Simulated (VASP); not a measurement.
Write the native input for VASP 6.6.1 that does the following.

* Task: single point
* Functional: PBE
* Potentials or basis: VASP PAW PBE potentials, release 64 (La, H)
* Cutoff: 520 eV
* k mesh: 6 × 4 × 4
* Occupations: gaussian, width 0.2 eV
* Spin: no spin polarisation
* Dipole correction: no
* Further INCAR settings: ALGO = Normal; EDIFF = 1e-06; NBANDS = 34

The structure of LaH lies in POSCAR:

```
LaH
1.0
   -2.6323522769      0.0000000000     -2.6323522769
   -2.6323522769     -5.2647045538      2.6323522769
   -2.6323522769      5.2647045538      2.6323522769
La H
4 4
Direct
    0.5000000000      0.5000000000      1.0000000000
    1.0000000000      0.0000000000      0.0000000000
    0.0000000000      0.5000000000      0.5000000000
    0.5000000000      1.0000000000      0.5000000000
    0.0000000000      0.7500000000      0.2500000000
    0.5000000000      0.2500000000      0.2500000000
    0.5000000000      0.7500000000      0.7500000000
    0.0000000000      0.2500000000      0.7500000000
```

The input as run:

INCAR

```
SYSTEM = LaH
ALGO = Normal
EDIFF = 1E-6
ENCUT = 520
GGA = PE
ISIF = 2
ISMEAR = 0
LASPH = .TRUE.
LCHARG = .FALSE.
LREAL = .FALSE.
LWAVE = .FALSE.
NBANDS = 34
NELM = 100
PREC = Accurate
SIGMA = 0.2
```

KPOINTS

```
k-points
0
G
  6 4 4
  0 0 0
```

Potentials or basis: VASP PAW PBE potentials, release 64 (La, H).

The run is started by

```sh
$ cat potpaw_PBE.64/La/POTCAR potpaw_PBE.64/H/POTCAR > POTCAR
$ mpirun -np 1 vasp_std > vasp.out
```

Results of the run:

```json
{
  "Pressure": "0.0 GPa",
  "Band gap on the k mesh": "zero (bands 24 and 25 overlap by 0.80 eV)"
}
```

Caveat: spin-orbit coupling is left out, which moves the levels of the heavy elements.

Wall time 92 s on 1 thread of Intel(R) Xeon(R) 6975P-C (Granite Rapids), on a shared host, peak memory 0.31 GiB.
